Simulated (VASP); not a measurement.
# VN2 (I4/mcm) in VASP: notebook

Runs on VN2. Level: PBE. Tasks: relaxation of shape and atoms at fixed volume.

All numbers are computed with VASP 6.6.1; they aren't measurements. Logs are shortened: lines on timing, memory, paths and dates and some standing lists are left out, and cuts for length are marked.

## (1) The cell of the first run

It takes space group I4/mcm (No. 140, tetragonal). Conventional cell: a = 4.180 Å, b = 4.180 Å, c = 4.799 Å, α = 90.00°, β = 90.00°, γ = 90.00°. V (site symmetry 422) has 8 N at 2.06 Å and 2 V at 2.40 Å within 2.7 Å. Within 1.8 Å of N (site symmetry m2m) lie 1 N at 1.36 Å.

## (2) Relaxation of shape and atoms at fixed volume, PBE (6.99 Å³/atom)

INCAR

```
SYSTEM = VN2
ALGO = Fast ; EDIFF = 1E-6
EDIFFG = -0.01 ; ENCUT = 600
GGA = PE ; IBRION = 2
ISIF = 4 ; ISMEAR = 0
LASPH = .True. ; LCHARG = .False.
LREAL = .False. ; LWAVE = .False.
NELM = 80 ; NSW = 50
PREC = Accurate ; SIGMA = 0.1
```

KPOINTS

```
k-points
0
Gamma
  12 12 12
  0 0 0
```

POSCAR

```
VN2
1.0
   -2.0900720876      2.0900720876      2.3996143007
    2.0900720876     -2.0900720876      2.3996143007
    2.0900720876      2.0900720876     -2.3996143007
V N
2 4
Direct
    0.2500000000      0.2500000000      0.0000000000
    0.7500000000      0.7500000000      0.0000000000
    0.1150134420      0.6150134420      0.7300268841
    0.6150134420      0.8849865580      0.5000000000
    0.8849865580      0.3849865580      0.2699731159
    0.3849865580      0.1150134420      0.5000000000
```

Potentials or basis: VASP PAW PBE potentials, release 64 (V_sv, N).

The run is started by

```bash
cat potpaw_PBE.64/V_sv/POTCAR potpaw_PBE.64/N/POTCAR > POTCAR
mpirun -np 1 vasp_std > vasp.out
```

OUTCAR:

```text
SYSTEM = VN2
   EDIFF = 1E-6
   EDIFFG = -0.01
   ENCUT = 600
   GGA = PE
   IBRION = 2
   ISIF = 4
   ISMEAR = 0
   LASPH = .True.
   LREAL = .False.
   NELM = 80
   NSW = 50
   PREC = Accurate

 ion  position               nearest neighbor table
   1  0.250  0.250  0.000-   3 2.06   5 2.06   4 2.06   4 2.06   6 2.06   6 2.06   3 2.06   5 2.06
                             2 2.40   2 2.40
   2  0.750  0.750  0.000-   3 2.06   5 2.06   6 2.06   6 2.06   4 2.06   4 2.06   5 2.06   3 2.06
                             1 2.40   1 2.40
   3  0.115  0.615  0.730-   5 1.36   2 2.06   1 2.06   1 2.06   2 2.06
   4  0.615  0.885  0.500-   6 1.36   1 2.06   1 2.06   2 2.06   2 2.06
   5  0.885  0.385  0.270-   3 1.36   2 2.06   1 2.06   2 2.06   1 2.06
   6  0.385  0.115  0.500-   4 1.36   2 2.06   2 2.06   1 2.06   1 2.06

  LATTYP: Found a body centered tetragonal cell.
 ALAT       =     4.1801441752
 C/A-ratio  =     1.1481012138

  Lattice vectors:

 A1 = (  -2.0900720876,   2.0900720876,   2.3996143007)
 A2 = (   2.0900720876,  -2.0900720876,   2.3996143007)
 A3 = (   2.0900720876,   2.0900720876,  -2.3996143007)

Analysis of symmetry for initial positions (statically):
=====================================================================
 Subroutine PRICEL returns:
 Original cell was already a primitive cell.

 Routine SETGRP: Setting up the symmetry group for a
 body centered tetragonal supercell.

 Subroutine GETGRP returns: Found 16 space group operations
 (whereof  8 operations were pure point group operations)
 out of a pool of 16 trial point group operations.

The static configuration has the point symmetry C_4h.
 The point group associated with its full space group is D_4h.

Analysis of symmetry for dynamics (positions and initial velocities):
=====================================================================
 Subroutine PRICEL returns:
 Original cell was already a primitive cell.

 Routine SETGRP: Setting up the symmetry group for a
 body centered tetragonal supercell.

 Subroutine GETGRP returns: Found 16 space group operations
 (whereof  8 operations were pure point group operations)
 out of a pool of 16 trial point group operations.

The dynamic configuration has the point symmetry C_4h.
 The point group associated with its full space group is D_4h.

 Subroutine INISYM returns: Found 16 space group operations
 (whereof  8 operations are pure point group operations),
 and found     1 'primitive' translations

----------------------------------------------------------------------------------------

                                     Primitive cell

  volume of cell :      41.9299

  direct lattice vectors                    reciprocal lattice vectors
    -2.090072088  2.090072088  2.399614301     0.000000000  0.239226198  0.208366820
     2.090072088 -2.090072088  2.399614301     0.239226198  0.000000000  0.208366820
     2.090072088  2.090072088 -2.399614301     0.239226198  0.239226198  0.000000000

  length of vectors
     3.807223589  3.807223589  3.807223589     0.317247389  0.317247389  0.338316934

  position of ions in fractional coordinates (direct lattice)
     0.250000000  0.250000000  0.000000000
     0.750000000  0.750000000  0.000000000
     0.115013442  0.615013442  0.730026884
     0.615013442  0.884986558  0.500000000
     0.884986558  0.384986558  0.269973116
     0.384986558  0.115013442  0.500000000

  ion indices of the primitive-cell ions
   primitive index   ion index
                 1           1
                 2           2
                 3           3
                 4           4
                 5           5
                 6           6

----------------------------------------------------------------------------------------

 KPOINTS: k-points

Automatic generation of k-mesh.
 Grid dimensions read from file:
 generate k-points for:   12   12   12

 Generating k-lattice:

  Cartesian coordinates                     Fractional coordinates (reciprocal lattice)
     0.000000000  0.019935517  0.017363902     0.083333333 -0.000000000  0.000000000
     0.019935517  0.000000000  0.017363902    -0.000000000  0.083333333  0.000000000
     0.019935517  0.019935517  0.000000000     0.000000000  0.000000000  0.083333333

  Length of vectors
     0.026437282  0.026437282  0.028193078

  Shift w.r.t. Gamma in fractional coordinates (k-lattice)
     0.000000000  0.000000000  0.000000000

 Subroutine IBZKPT returns following result:
 ===========================================

 Found    163 irreducible k-points:

 Following reciprocal coordinates:
            Coordinates               Weight
  0.000000  0.000000  0.000000      1.000000
  0.083333 -0.000000  0.000000      8.000000
  0.166667 -0.000000  0.000000      8.000000
  0.250000 -0.000000  0.000000      8.000000
  0.333333  0.000000  0.000000      8.000000
  0.416667  0.000000 -0.000000      8.000000
[... 16 lines left out ...]
  0.500000  0.166667  0.000000     16.000000
 -0.416667  0.166667  0.000000     16.000000
 [... further k-points ...]
   k-points           NKPTS =    163   k-points in BZ     NKDIM =    163   number of bands    NBANDS=     27
   number of dos      NEDOS =    301   number of ions     NIONS =      6
   total plane-waves  NPLWV =  27000
   dimension x,y,z NGX =    30 NGY =   30 NGZ =   30
   dimension x,y,z NGXF=    60 NGYF=   60 NGZF=   60
   ions per type =               2   4
   NGX,Y,Z   is equivalent  to a cutoff of  13.10, 13.10, 13.10 a.u.
   NGXF,Y,Z  is equivalent  to a cutoff of  26.20, 26.20, 26.20 a.u.
 SYSTEM =  VN2
   PREC   = accura    normal or accurate (medium, high low for compatibility)
   ISTART =      0    job   : 0-new  1-cont  2-samecut
   ICHARG =      2    charge: 1-file 2-atom 10-const
   ISPIN  =      1    spin polarized calculation?
   LNONCOLLINEAR =      F non collinear calculations
   LSORBIT =      F    spin-orbit coupling
   LASPH  =      T    aspherical Exc in radial PAW
   ENCUT  =  600.0 eV  44.10 Ry    6.64 a.u.   7.60  7.60  7.60*2*pi/ulx,y,z
   NELM   =     80;   NELMIN=  2; NELMDL= -5     # of ELM steps
   EDIFF  = 0.1E-05   stopping-criterion for ELM
   LREAL  =      F    real-space projection
   EDIFFG = -.1E-01   stopping-criterion for IOM
   NSW    =     50    number of steps for IOM
   IBRION =      2    ionic relax: 0-MD 1-quasi-New 2-CG
   NFREE  =      1    steps in history (QN), initial steepest desc. (CG)
   ISIF   =      4    stress and relaxation
   ISYM   =      2    0-nonsym 1-usesym 2-fastsym
   POTIM  = 0.5000    time-step for ionic-motion
   TEBEG  =    0.0;   TEEND  =   0.0 temperature during run
   PSTRESS=    0.0 pullay stress
   NELECT =      46.0000    total number of electrons
   NUPDOWN=      -1.0000    fix difference up-down
   EMIN   =  10.00;   EMAX   =-10.00  energy-range for DOS
   EFERMI =   0.00;   METHOD = LEGACY
   ISMEAR =     0;   SIGMA  =   0.10  broadening in eV -4-tet -1-fermi 0-gaus
   EFERMI_NEDOS =   21; number of points for ismear=-14 and -15
   IALGO  =     68    algorithm
   IMIX   =      4    mixing-type and parameters
     AMIX     =   0.40;   BMIX     =  1.00
     AMIX_MAG =   1.60;   BMIX_MAG =  1.00
  volume/ion in A,a.u.               =       6.99        47.16
  Fermi-wavevector in a.u.,A,eV,Ry     =   1.688442  3.190693 38.787979  2.850836
  Thomas-Fermi vector in A             =   2.770748
   LORBIT       =      0    0 simple, 1 ext, 2 COOP (PROOUT), +10 PAW based schemes
   GGA     = PE    functional components
   LHFCALC =     F    Hartree Fock is set to
   AEXX    =    0.0000 exact exchange contribution
   IVDW    =     0    specifies the selected vdW correction
   LEPSILON=     F    determine dielectric tensor
   LRPA    =     F    only Hartree local field effects (RPA)
 conjugate gradient relaxation of ions
 non-spin polarized calculation
 RMM-DIIS sequential band-by-band and
 Gauss-broadening in eV      SIGMA  =   0.10
  energy-cutoff  :      600.00
  volume of cell :       41.93
 maximum number of plane-waves:      1426
   NGX = 15   NGY = 15   NGZ = 15

--------------------------------------- Ionic step        1  -------------------------------------------

 number of electron      46.0000002 magnetization

 Free energy of the ion-electron system (eV)
  ---------------------------------------------------
  ext. energy  EPLUGINS =         0.00000000
  ---------------------------------------------------
  free energy    TOTEN  =       -52.90290757 eV

  energy without entropy =      -52.89282491  energy(sigma->0) =      -52.89786624

------------------------ aborting loop because EDIFF is reached ----------------------------------------

  FORCE on cell =-STRESS in cart. coord.  units (eV):
  Direction    XX          YY          ZZ          XY          YZ          ZX
  --------------------------------------------------------------------------------------
  -------------------------------------------------------------------------------------
  Total        9.9891396      9.9891396      9.4970551      0.0000000     -0.0000000      0.0000000
  in kB      381.6934429    381.6934429    362.8904794      0.0000000     -0.0000000      0.0000000
  external PRESSURE =     375.4257884 kB  Pullay stress =       0.0000000 kB

 VOLUME and BASIS-vectors are now :
 -----------------------------------------------------------------------------
  energy-cutoff  :      600.00
  volume of cell :       41.93
      direct lattice vectors                 reciprocal lattice vectors
    -2.090072088  2.090072088  2.399614301     0.000000000  0.239226198  0.208366820
     2.090072088 -2.090072088  2.399614301     0.239226198  0.000000000  0.208366820
     2.090072088  2.090072088 -2.399614301     0.239226198  0.239226198  0.000000000
[... 121 lines left out ...]
 POSITION                                       TOTAL-FORCE (eV/Angst)
 -----------------------------------------------------------------------------------
      0.00000      0.00000      1.19875         0.000000      0.000000      0.000000
      0.00000      0.00000      3.59626         0.000000      0.000000      0.000000
      2.57518      0.48419     -0.00000        -0.001590     -0.001590     -0.000000
      1.60680      0.48419      2.39750         0.001590     -0.001590      0.000000
     -0.48419      1.60680      2.39750         0.001590      0.001590      0.000000
      0.48419      1.60680      0.00000        -0.001590      0.001590      0.000000
 -----------------------------------------------------------------------------------
    total drift:                                0.000000     -0.000000      0.000000

  FREE ENERGIE OF THE ION-ELECTRON SYSTEM (eV)
  ---------------------------------------------------
  free  energy   TOTEN  =       -52.9056969820 eV

  energy  without entropy=      -52.8956066221  energy(sigma->0) =      -52.90065180

--------------------------------------- Ionic step        5  -------------------------------------------

 number of electron      46.0000003 magnetization

 Free energy of the ion-electron system (eV)
  ---------------------------------------------------
  ext. energy  EPLUGINS =         0.00000000
  ---------------------------------------------------
  free energy    TOTEN  =       -52.90573743 eV

  energy without entropy =      -52.89573088  energy(sigma->0) =      -52.90073415

 E-fermi :  13.0426     XC(G=0): -14.2285

 val. band max:       13.0383951714   @ k =   0.3333   0.1667   0.1667
 cond. band min:      13.0641921243   @ k =  -0.4167   0.3333   0.0000
 fundamental gap:      0.0257969529
 Fermi energy:        13.0425909172

 k-point     1 :       0.0000    0.0000    0.0000
  band No.  band energies     occupation
      1     -52.6409      2.00000
      2     -52.3934      2.00000
      3     -26.9070      2.00000
      4     -26.4941      2.00000
      5     -26.4941      2.00000
      6     -26.4928      2.00000
[... 19 lines left out ...]
     26      14.0981      0.00000
     27      14.7057      0.00000
[... 667 lines left out ...]
      5     -26.5186      2.00000
      6     -26.4892      2.00000
[... 19 lines left out ...]
     26      14.1692      0.00000
     27      14.8085      0.00000

 [... further k-points ...]
[... 5 lines left out ...]
  --------------------------------------------------------------------------------------
  -------------------------------------------------------------------------------------
  Total        9.7015889      9.7015889      9.6913975      0.0000000      0.0000000     -0.0000000
  in kB      370.7058891    370.7058891    370.3164680      0.0000000      0.0000000     -0.0000000
  external PRESSURE =     370.5760821 kB  Pullay stress =       0.0000000 kB

 VOLUME and BASIS-vectors are now :
 -----------------------------------------------------------------------------
  energy-cutoff  :      600.00
  volume of cell :       41.93
      direct lattice vectors                 reciprocal lattice vectors
    -2.091611280  2.091611280  2.396083903     0.000000000  0.239050155  0.208673828
     2.091611280 -2.091611280  2.396083903     0.239050155  0.000000000  0.208673828
     2.091611280  2.091611280 -2.396083903     0.239050155  0.239050155  0.000000000

 POSITION                                       TOTAL-FORCE (eV/Angst)
 -----------------------------------------------------------------------------------
      0.00000      0.00000      1.19804        -0.000000     -0.000000      0.000000
      0.00000      0.00000      3.59413        -0.000000     -0.000000      0.000000
      2.57581      0.48420     -0.00000         0.003123      0.003123     -0.000000
      1.60741      0.48420      2.39608        -0.003123      0.003123      0.000000
     -0.48420      1.60741      2.39608        -0.003123     -0.003123      0.000000
      0.48420      1.60741      0.00000         0.003123     -0.003123      0.000000
 -----------------------------------------------------------------------------------
    total drift:                                0.000000     -0.000000      0.000000

  FREE ENERGIE OF THE ION-ELECTRON SYSTEM (eV)
  ---------------------------------------------------
  free  energy   TOTEN  =       -52.9057374263 eV

  energy  without entropy=      -52.8957308810  energy(sigma->0) =      -52.90073415

 reached required accuracy - stopping structural energy minimisation
```

It took 9.2 min on 1 thread of Oxide Virtual Turin-like, shared host; peak memory 0.28 GiB.

What came out:

```yaml
Free_energy: -52.9057 eV
Energy_gained_by_relaxing: 0.5 meV/atom
Ionic_steps: 5
Pressure_after_relaxing: 37.1 GPa
Largest_force_after_relaxing: 0.004 eV/Å
Band_gap_on_the_k_mesh: zero (bands 23 and 24 overlap by 0.44 eV)
```

Forces on the atoms (eV/Å):
```
V    0.000  0.000  0.000
V    0.000  0.000  0.000
N    0.003  0.003  0.000
N   -0.003  0.003  0.000
N   -0.003 -0.003  0.000
N    0.003 -0.003  0.000
```

The path:
```tsv
step	energy change (eV)	largest force (eV/Å)	pressure (GPa)	volume (Å³)
1	0.0000	0.2810	37.54	41.93
2	0.0072	0.5215	36.10	41.93
3	-0.0028	0.0077	36.94	41.93
4	-0.0028	0.0022	37.05	41.93
5	-0.0028	0.0044	37.06	41.93
```

Final structure:
```
CELL_PARAMETERS angstrom
-2.09161 2.09161 2.39608
2.09161 -2.09161 2.39608
2.09161 2.09161 -2.39608
ATOMIC_POSITIONS crystal
V 0.25000 0.25000 0.00000
V 0.75000 0.75000 0.00000
N 0.11575 0.61575 0.73150
N 0.61575 0.88425 0.50000
N 0.88425 0.38425 0.26850
N 0.38425 0.11575 0.50000
```

Levels at points of the mesh, in eV from the Fermi level:
```csv
k point,band 21,band 22,band 23,band 24,band 25,band 26
"(0.00, 0.00, 0.00)",-3.11,-2.95,-2.95,0.85,1.06,1.06
"(0.50, 0.00, 0.00)",-3.61,-3.61,0.15,0.15,0.86,0.86
"(0.50, 0.50, 0.00)",-3.20,-2.97,-1.59,0.02,0.94,1.24
"(0.50, 0.50, 0.50)",-2.39,-0.43,-0.32,-0.04,-0.01,-0.01
```

Caveat: the run has no spin polarisation.

## (3) Relaxation of shape and atoms at fixed volume, PBE (7.22 Å³/atom)

This run uses another cell than the first one, of 7.22 Å³/atom.

INCAR

```
  PREC = Accurate
  ENCUT = 600
  EDIFF = 1E-6
  ISMEAR = 0
  SIGMA = 0.1
  LREAL = F
  LASPH = T
  NELM = 100
  ALGO = Fast
  ISIF = 4
  LWAVE = F
  LCHARG = F
  GGA = PE
  IBRION = 2
  NSW = 50
  EDIFFG = -0.01
```

KPOINTS

```
Automatic mesh
0
Gamma
  12 12 12
```

POSCAR

```
VN2
1.0
   -2.1113414103      2.1113414103      2.4290334871
    2.1113414103     -2.1113414103      2.4290334871
    2.1113414103      2.1113414103     -2.4290334871
V N
2 4
Direct
    0.2500000000      0.2500000000      0.0000000000
    0.7500000000      0.7500000000      0.0000000000
    0.1143182244      0.6143182244      0.7286364487
    0.6143182244      0.8856817756      0.5000000000
    0.8856817756      0.3856817756      0.2713635513
    0.3856817756      0.1143182244      0.5000000000
```

Potentials or basis: VASP PAW PBE potentials, release 64 (V_sv, N).

The run is started by

```bash
cat potpaw_PBE.64/V_sv/POTCAR potpaw_PBE.64/N/POTCAR > POTCAR
mpirun -np 1 vasp_std > vasp.out
```

Run time: 5.8 min. Hardware: 1 thread of Oxide Virtual Turin-like, shared host; peak memory 0.29 GiB.

The run converged. Its results:

* Free energy: -53.1658 eV
* Energy gained by relaxing: 0.5 meV/atom
* Ionic steps: 5
* Pressure after relaxing: 22.7 GPa
* Largest force after relaxing: 0.004 eV/Å
* Band gap on the k mesh: zero (bands 23 and 24 overlap by 0.42 eV)

Forces in eV/Å, atoms in the order of the input:
```
V    0.000  0.000  0.000
V    0.000  0.000  0.000
N    0.003  0.003  0.000
N   -0.003  0.003  0.000
N   -0.003 -0.003  0.000
N    0.003 -0.003  0.000
```

Step by step:
```tsv
step	energy change (eV)	largest force (eV/Å)	pressure (GPa)	volume (Å³)
1	0.0000	0.2889	23.27	43.31
2	0.0058	0.4752	21.77	43.31
3	-0.0031	0.0062	22.62	43.31
4	-0.0031	0.0006	22.72	43.31
5	-0.0032	0.0044	22.72	43.31
```

Final structure:
```xyz
6
Lattice="-2.1128 2.1128 2.4256 2.1128 -2.1128 2.4256 2.1128 2.1128 -2.4256" Properties=species:S:1:pos:R:3 pbc="T T T"
V     0.0000    0.0000    1.2128
V     0.0000    0.0000    3.6384
N     2.5993    0.4865    0.0000
N     1.6263    0.4865    2.4256
N    -0.4865    1.6263    2.4256
N     0.4865    1.6263    0.0000
```

Levels at points of the mesh, in eV from the Fermi level:
```
           k point  band 20  band 21  band 22  band 23  band 24  band 25  band 26  band 27
(0.00, 0.00, 0.00)    -3.21    -2.95    -2.81    -2.81     0.81     1.02     1.02     1.53
(0.50, 0.00, 0.00)    -3.65    -3.44    -3.44     0.15     0.15     0.81     0.81     1.17
(0.50, 0.50, 0.00)    -4.83    -3.05    -2.84    -1.51     0.01     0.90     1.19     2.06
(0.50, 0.50, 0.50)    -2.27    -2.27    -0.37    -0.28    -0.07    -0.02     0.00     2.01
```

Caveat: the run has no spin polarisation. With open d or f shells a metallic result of PBE can be an artefact of self-interaction; +U or a hybrid may open a gap.

(Part 1 of 2 ends here.)

The gap in the log of VASP goes by the Fermi energy; the results here count the filled bands.